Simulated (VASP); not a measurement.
# Al2SiF2 (P6_3/mmc) in VASP: a series of runs

The runs below take Al2SiF2 through single point, relaxation of cell and atoms, with PBE.

Program: VASP 6.6.1. These are calculated values, not measurements. Logs are shortened: lines on timing, memory, paths and dates and some standing lists are left out, and cuts for length are marked.

**1. The cell of the first run**

Symmetry: P6_3/mmc, No. 194, hexagonal system. Conventional cell: a = 3.044 Å, b = 3.044 Å, c = 18.178 Å, α = 90.00°, β = 90.00°, γ = 120.00°. Within 2.8 Å of Al (site symmetry 3m) lie 3 F at 2.11 Å and 3 Si at 2.60 Å. Within 3.4 Å of Si (site symmetry -6m2) lie 6 Al at 2.60 Å and 6 Si at 3.04 Å. Within 2.8 Å of F (site symmetry 3m) lie 3 Al at 2.11 Å.

**2. Single point, PBE**

Input file INCAR:

```
SYSTEM = Al2SiF2
ALGO = Normal
EDIFF = 1E-6
ENCUT = 600
GGA = PE
GGA_COMPAT = .False.
ISIF = 2
ISMEAR = 0
LASPH = .True.
LCHARG = .False.
LREAL = .False.
LWAVE = .False.
NBANDS = 35
NELM = 120
PREC = Accurate
SIGMA = 0.15
```

Input file KPOINTS:

```
k-points
0
Gamma
  4 4 1
  0 0 0
```

Input file POSCAR:

```
Al2SiF2
1.0
    3.0442990464      0.0000000000      0.0000000000
   -1.5221495232      2.6364403109      0.0000000000
    0.0000000000      0.0000000000     18.1776736527
Al Si F
4 2 4
Direct
    0.0000000000      0.0000000000      0.3550634576
    0.0000000000      0.0000000000      0.1449365424
    0.0000000000      0.0000000000      0.8550634576
    0.0000000000      0.0000000000      0.6449365424
    0.3333333333      0.6666666667      0.2500000000
    0.6666666667      0.3333333333      0.7500000000
    0.6666666667      0.3333333333      0.4196046449
    0.6666666667      0.3333333333      0.0803953551
    0.3333333333      0.6666666667      0.9196046449
    0.3333333333      0.6666666667      0.5803953551
```

Potentials or basis: VASP PAW PBE potentials, release 64 (Al, Si, F).

Command:

```sh
$ cat potpaw_PBE.64/Al/POTCAR potpaw_PBE.64/Si/POTCAR potpaw_PBE.64/F/POTCAR > POTCAR
$ mpirun -np 1 vasp_std > vasp.out
```

OUTCAR:

```text
SYSTEM = Al2SiF2
   EDIFF = 1E-6
   ENCUT = 600
   GGA = PE
   ISIF = 2
   ISMEAR = 0
   LASPH = .True.
   LREAL = .False.
   NELM = 120
   PREC = Accurate

 ion  position               nearest neighbor table
   1  0.000  0.000  0.355-   7 2.11   7 2.11   7 2.11   5 2.60   5 2.60   5 2.60
   2  0.000  0.000  0.145-   8 2.11   8 2.11   8 2.11   5 2.60   5 2.60   5 2.60
   3  0.000  0.000  0.855-   9 2.11   9 2.11   9 2.11   6 2.60   6 2.60   6 2.60
   4  0.000  0.000  0.645-  10 2.11  10 2.11  10 2.11   6 2.60   6 2.60   6 2.60
   5  0.333  0.667  0.250-   1 2.60   2 2.60   1 2.60   2 2.60   1 2.60   2 2.60
   6  0.667  0.333  0.750-   3 2.60   4 2.60   3 2.60   4 2.60   3 2.60   4 2.60
   7  0.667  0.333  0.420-   1 2.11   1 2.11   1 2.11
   8  0.667  0.333  0.080-   2 2.11   2 2.11   2 2.11
   9  0.333  0.667  0.920-   3 2.11   3 2.11   3 2.11
  10  0.333  0.667  0.580-   4 2.11   4 2.11   4 2.11

  LATTYP: Found a hexagonal cell.
 ALAT       =     3.0442990464
 C/A-ratio  =     5.9710538865

  Lattice vectors:

 A1 = (   3.0442990464,   0.0000000000,   0.0000000000)
 A2 = (  -1.5221495232,   2.6364403109,   0.0000000000)
 A3 = (   0.0000000000,   0.0000000000,  18.1776736527)

Analysis of symmetry for initial positions (statically):
=====================================================================
 Subroutine PRICEL returns:
 Original cell was already a primitive cell.

 Routine SETGRP: Setting up the symmetry group for a
 hexagonal supercell.

 Subroutine GETGRP returns: Found 24 space group operations
 (whereof 12 operations were pure point group operations)
 out of a pool of 24 trial point group operations.

The static configuration has the point symmetry D_3d.
 The point group associated with its full space group is D_6h.

Analysis of symmetry for dynamics (positions and initial velocities):
=====================================================================
 Subroutine PRICEL returns:
 Original cell was already a primitive cell.

 Routine SETGRP: Setting up the symmetry group for a
 hexagonal supercell.

 Subroutine GETGRP returns: Found 24 space group operations
 (whereof 12 operations were pure point group operations)
 out of a pool of 24 trial point group operations.

The dynamic configuration has the point symmetry D_3d.
 The point group associated with its full space group is D_6h.

 Subroutine INISYM returns: Found 24 space group operations
 (whereof 12 operations are pure point group operations),
 and found     1 'primitive' translations

----------------------------------------------------------------------------------------

                                     Primitive cell

  volume of cell :     145.8961

  direct lattice vectors                    reciprocal lattice vectors
     3.044299046  0.000000000  0.000000000     0.328482841  0.189649657  0.000000000
    -1.522149523  2.636440311  0.000000000     0.000000000  0.379299313  0.000000000
     0.000000000  0.000000000 18.177673653     0.000000000  0.000000000  0.055012540

  length of vectors
     3.044299046  3.044299046 18.177673653     0.379299313  0.379299313  0.055012540

  position of ions in fractional coordinates (direct lattice)
     0.000000000  0.000000000  0.355063458
     0.000000000  0.000000000  0.144936542
     0.000000000  0.000000000  0.855063458
     0.000000000  0.000000000  0.644936542
     0.333333333  0.666666667  0.250000000
     0.666666667  0.333333333  0.750000000
     0.666666667  0.333333333  0.419604645
     0.666666667  0.333333333  0.080395355
     0.333333333  0.666666667  0.919604645
     0.333333333  0.666666667  0.580395355

  ion indices of the primitive-cell ions
   primitive index   ion index
                 1           1
                 2           2
                 3           3
                 4           4
                 5           5
                 6           6
                 7           7
                 8           8
                 9           9
                10          10

----------------------------------------------------------------------------------------

 KPOINTS: k-points

Automatic generation of k-mesh.
 Grid dimensions read from file:
 generate k-points for:    4    4    1

 Generating k-lattice:

  Cartesian coordinates                     Fractional coordinates (reciprocal lattice)
     0.082120710  0.047412414  0.000000000     0.250000000 -0.000000000  0.000000000
     0.000000000  0.094824828  0.000000000     0.000000000  0.250000000  0.000000000
     0.000000000  0.000000000  0.055012540     0.000000000  0.000000000  1.000000000

  Length of vectors
     0.094824828  0.094824828  0.055012540

  Shift w.r.t. Gamma in fractional coordinates (k-lattice)
     0.000000000  0.000000000  0.000000000

 Subroutine IBZKPT returns following result:
 ===========================================

 Found      4 irreducible k-points:

 Following reciprocal coordinates:
            Coordinates               Weight
  0.000000  0.000000  0.000000      1.000000
  0.250000 -0.000000  0.000000      6.000000
  0.500000 -0.000000  0.000000      3.000000
  0.250000  0.250000  0.000000      6.000000
   k-points           NKPTS =      4   k-points in BZ     NKDIM =      4   number of bands    NBANDS=     35
   number of dos      NEDOS =    301   number of ions     NIONS =     10
   total plane-waves  NPLWV =  86400
   dimension x,y,z NGX =    24 NGY =   24 NGZ =  150
   dimension x,y,z NGXF=    48 NGYF=   48 NGZF=  300
   ions per type =               4   2   4
   NGX,Y,Z   is equivalent  to a cutoff of  13.11, 13.11, 13.72 a.u.
   NGXF,Y,Z  is equivalent  to a cutoff of  26.21, 26.21, 27.44 a.u.
 SYSTEM =  Al2SiF2
   PREC   = accura    normal or accurate (medium, high low for compatibility)
   ISTART =      0    job   : 0-new  1-cont  2-samecut
   ICHARG =      2    charge: 1-file 2-atom 10-const
   ISPIN  =      1    spin polarized calculation?
   LNONCOLLINEAR =      F non collinear calculations
   LSORBIT =      F    spin-orbit coupling
   LASPH  =      T    aspherical Exc in radial PAW
   ENCUT  =  600.0 eV  44.10 Ry    6.64 a.u.   6.08  6.08 36.31*2*pi/ulx,y,z
   NELM   =    120;   NELMIN=  2; NELMDL= -5     # of ELM steps
   EDIFF  = 0.1E-05   stopping-criterion for ELM
   LREAL  =      F    real-space projection
   EDIFFG = 0.1E-04   stopping-criterion for IOM
   NSW    =      0    number of steps for IOM
   IBRION =     -1    ionic relax: 0-MD 1-quasi-New 2-CG
   NFREE  =      0    steps in history (QN), initial steepest desc. (CG)
   ISIF   =      2    stress and relaxation
   ISYM   =      2    0-nonsym 1-usesym 2-fastsym
   POTIM  = 0.5000    time-step for ionic-motion
   TEBEG  =    0.0;   TEEND  =   0.0 temperature during run
   PSTRESS=    0.0 pullay stress
   NELECT =      48.0000    total number of electrons
   NUPDOWN=      -1.0000    fix difference up-down
   EMIN   =  10.00;   EMAX   =-10.00  energy-range for DOS
   EFERMI =   0.00;   METHOD = LEGACY
   ISMEAR =     0;   SIGMA  =   0.15  broadening in eV -4-tet -1-fermi 0-gaus
   EFERMI_NEDOS =   21; number of points for ismear=-14 and -15
   IALGO  =     38    algorithm
   IMIX   =      4    mixing-type and parameters
     AMIX     =   0.40;   BMIX     =  1.00
     AMIX_MAG =   1.60;   BMIX_MAG =  1.00
  volume/ion in A,a.u.               =      14.59        98.46
  Fermi-wavevector in a.u.,A,eV,Ry     =   1.130162  2.135697 17.378263  1.277266
  Thomas-Fermi vector in A             =   2.266858
   LORBIT       =      0    0 simple, 1 ext, 2 COOP (PROOUT), +10 PAW based schemes
   GGA     = PE    functional components
   LHFCALC =     F    Hartree Fock is set to
   AEXX    =    0.0000 exact exchange contribution
   IVDW    =     0    specifies the selected vdW correction
   LEPSILON=     F    determine dielectric tensor
   LRPA    =     F    only Hartree local field effects (RPA)
 non-spin polarized calculation
 Gauss-broadening in eV      SIGMA  =   0.15
  energy-cutoff  :      600.00
  volume of cell :      145.90
 maximum number of plane-waves:      4902
   NGX = 13   NGY = 13   NGZ = 73

 number of electron      47.9999989 magnetization

 Free energy of the ion-electron system (eV)
  ---------------------------------------------------
  ext. energy  EPLUGINS =         0.00000000
  ---------------------------------------------------
  free energy    TOTEN  =       -46.22367564 eV

  energy without entropy =      -46.18286231  energy(sigma->0) =      -46.20326897

 E-fermi :   6.4772     XC(G=0):  -9.5987

 val. band max:        6.0083144255   @ k =   0.2500  -0.0000   0.0000
 cond. band min:       6.5766751914   @ k =   0.0000   0.0000   0.0000
 fundamental gap:      0.5683607659
 Fermi energy:         6.4772273660

 k-point     1 :       0.0000    0.0000    0.0000
  band No.  band energies     occupation
      1     -19.9147      2.00000
      2     -19.9144      2.00000
      3     -19.8740      2.00000
      4     -19.8736      2.00000
      5      -5.9137      2.00000
      6      -5.9024      2.00000
[... 27 lines left out ...]
     34      14.5001      0.00000
     35      14.5001      0.00000

 k-point     2 :       0.2500   -0.0000    0.0000
  band No.  band energies     occupation
      1     -19.7602      2.00000
      2     -19.7600      2.00000
      3     -19.7299      2.00000
      4     -19.7297      2.00000
      5      -4.7443      2.00000
      6      -4.7393      2.00000
[... 27 lines left out ...]
     34      12.5503      0.00000
     35      13.0495      0.00000

 k-point     3 :       0.5000   -0.0000    0.0000
  band No.  band energies     occupation
      1     -19.5962      2.00000
      2     -19.5962      2.00000
      3     -19.5842      2.00000
      4     -19.5841      2.00000
      5      -3.1626      2.00000
      6      -3.1101      2.00000
[... 27 lines left out ...]
     34      11.3970      0.00000
     35      11.9429      0.00000

 k-point     4 :       0.2500    0.2500    0.0000
  band No.  band energies     occupation
      1     -19.5977      2.00000
      2     -19.5976      2.00000
      3     -19.5844      2.00000
      4     -19.5844      2.00000
      5      -3.0130      2.00000
      6      -2.9972      2.00000
[... 27 lines left out ...]
     34      11.1213      0.00000
     35      12.8253      0.00000

------------------------ aborting loop because EDIFF is reached ----------------------------------------

  FORCE on cell =-STRESS in cart. coord.  units (eV):
  Direction    XX          YY          ZZ          XY          YZ          ZX
  --------------------------------------------------------------------------------------
  -------------------------------------------------------------------------------------
  Total       -0.1028866     -0.1028866      0.2142264      0.0000000     -0.0000000      0.0000000
  in kB       -1.1298633     -1.1298633      2.3525568      0.0000000     -0.0000000      0.0000000
  external PRESSURE =       0.0309434 kB  Pullay stress =       0.0000000 kB

 VOLUME and BASIS-vectors are now :
 -----------------------------------------------------------------------------
  energy-cutoff  :      600.00
  volume of cell :      145.90
      direct lattice vectors                 reciprocal lattice vectors
     3.044299046  0.000000000  0.000000000     0.328482841  0.189649657  0.000000000
    -1.522149523  2.636440311  0.000000000     0.000000000  0.379299313  0.000000000
     0.000000000  0.000000000 18.177673653     0.000000000  0.000000000  0.055012540

 POSITION                                       TOTAL-FORCE (eV/Angst)
 -----------------------------------------------------------------------------------
      0.00000      0.00000      6.45423        -0.000000     -0.000000      0.015037
      0.00000      0.00000      2.63461        -0.000000      0.000000     -0.015037
      0.00000      0.00000     15.54306         0.000000      0.000000      0.015037
      0.00000      0.00000     11.72345         0.000000      0.000000     -0.015037
     -0.00000      1.75763      4.54442        -0.000000      0.000000      0.000000
      1.52215      0.87881     13.63326        -0.000000      0.000000      0.000000
      1.52215      0.87881      7.62744        -0.000000     -0.000000     -0.022994
      1.52215      0.87881      1.46140        -0.000000     -0.000000      0.022994
     -0.00000      1.75763     16.71627        -0.000000      0.000000     -0.022994
     -0.00000      1.75763     10.55024         0.000000      0.000000      0.022994
 -----------------------------------------------------------------------------------
    total drift:                               -0.000000      0.000000      0.000000

  FREE ENERGIE OF THE ION-ELECTRON SYSTEM (eV)
  ---------------------------------------------------
  free  energy   TOTEN  =       -46.2236756368 eV

  energy  without entropy=      -46.1828623130  energy(sigma->0) =      -46.20326897
```

It took 53 s on 1 thread of Intel Xeon (Emerald Rapids), shared host; peak memory 0.28 GiB.

Results:

| Quantity | Value |
| --- | --- |
| Free energy | -46.2237 eV |
| Pressure | 0.0 GPa |
| Largest force | 0.023 eV/Å |
| Band gap on the k mesh | zero (bands 24 and 25 overlap by 0.65 eV) |

Forces in eV/Å, atoms in the order of the input:
```
Al   0.000  0.000  0.015
Al   0.000  0.000 -0.015
Al   0.000  0.000  0.015
Al   0.000  0.000 -0.015
Si   0.000  0.000  0.000
Si   0.000  0.000  0.000
F    0.000  0.000 -0.023
F    0.000  0.000  0.023
F    0.000  0.000 -0.023
F    0.000  0.000  0.023
```

Caveat: the k points lie up to 0.60 Å⁻¹ apart, too coarse for converged energies and pressures of a metal.

[end of part 1 of 2]

The gap in the log of VASP goes by the Fermi energy; the results here count the filled bands.